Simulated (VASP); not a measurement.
## BeGa3: single point with PBE

The system is BeGa3.

```xyz
4
Lattice="4.0201 0.0000 0.0000 0.0000 4.0201 0.0000 0.0000 0.0000 4.0201" Properties=species:S:1:pos:R:3 pbc="T T T"
Be    0.0000    0.0000    0.0000
Ga    0.0000    2.0100    2.0100
Ga    2.0100    0.0000    2.0100
Ga    2.0100    2.0100    0.0000
```

* Program: VASP 6.6.1
* Task: single point
* Functional: PBE
* Potentials or basis: VASP PAW PBE potentials, release 64 (Be, Ga_d)
* Cutoff: 520 eV
* k mesh: 4 × 4 × 4
* Occupations: gaussian, width 0.1 eV
* Spin: no spin polarisation
* Dipole correction: no
* Further INCAR settings: ALGO = Fast; EDIFF = 1e-07; NBANDS = 28

```
Pressure               : 0.2 GPa
Band gap on the k mesh : zero (an odd number of electrons rules out a gap without spin polarisation)
```

Levels at points of the mesh, in eV from the Fermi level:
| k point | band 16 | band 17 | band 18 | band 19 | band 20 | band 21 | band 22 | band 23 | band 24 | band 25 |
| --- | --- | --- | --- | --- | --- | --- | --- | --- | --- | --- |
| (0.00, 0.00, 0.00) | -11.34 | -2.60 | -2.60 | -2.60 | -1.79 | -1.79 | 0.27 | 5.09 | 5.09 | 5.09 |
| (0.50, 0.00, 0.00) | -9.47 | -8.49 | -0.60 | -0.20 | -0.20 | 0.10 | 0.10 | 1.18 | 1.57 | 1.78 |
| (0.50, 0.50, 0.00) | -7.28 | -6.87 | -6.87 | -5.19 | 2.30 | 2.34 | 2.47 | 2.47 | 2.51 | 2.66 |
| (0.50, 0.50, 0.50) | -4.90 | -4.90 | -4.90 | -4.67 | -4.03 | -4.03 | -4.03 | -1.76 | 9.35 | 9.35 |

Wall time 9.7 s on 1 thread of Intel(R) Xeon(R) 6975P-C (Granite Rapids), with other jobs on the host, peak memory 0.16 GiB.

Caveat: the k points lie up to 0.39 Å⁻¹ apart, too coarse for converged energies and pressures of a metal.
